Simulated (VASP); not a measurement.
A run of VASP 6.6.1 is set up as follows.

Contents of INCAR:

```
SYSTEM = Fe
AGGAC = 1.0
AGGAX = 1.0
ALDAC = 0.0
ALDAX = 1.0
ALGO = Normal
EDIFF = 1E-6
ENCUT = 520
GGA = B5
ISIF = 2
ISMEAR = -1
LASPH = .True.
LCHARG = .False.
LREAL = .False.
LWAVE = .False.
NBANDS = 10
NELM = 100
PREC = Accurate
SIGMA = 0.1
```

KPOINTS

```
k-points
0
Gamma
  15 15 15
  0 0 0
```

POSCAR

```
Fe
1.0
   -1.3997115493      1.3997115493      1.3997115493
    1.3997115493     -1.3997115493      1.3997115493
    1.3997115493      1.3997115493     -1.3997115493
Fe
1
Direct
    0.0000000000      0.0000000000      0.0000000000
```

Potentials or basis: VASP PAW PBE potentials, release 64 (Fe).

Launch:

```sh
$ cat potpaw_PBE.64/Fe/POTCAR > POTCAR
$ mpirun -np 1 vasp_std > vasp.out
```

**Question.** Estimate the pressure.

**Answer.** 0.1 GPa.

**Question.** What does it give for the band gap on the k mesh?

**Answer.** Zero (band 4 reaches 7.61 eV, above the bottom of band 5 at 5.84 eV).

Caveat: the PAW data sets were made with another functional, which shifts forces and pressure a little; the run has no spin polarisation. Spin polarisation is off, so any magnetic state and its effect on volume and gap are missing.

Run time: the BLYP single point behind this took 17 s on one MPI rank of AMD EPYC 7R13. The host was shared with other jobs.
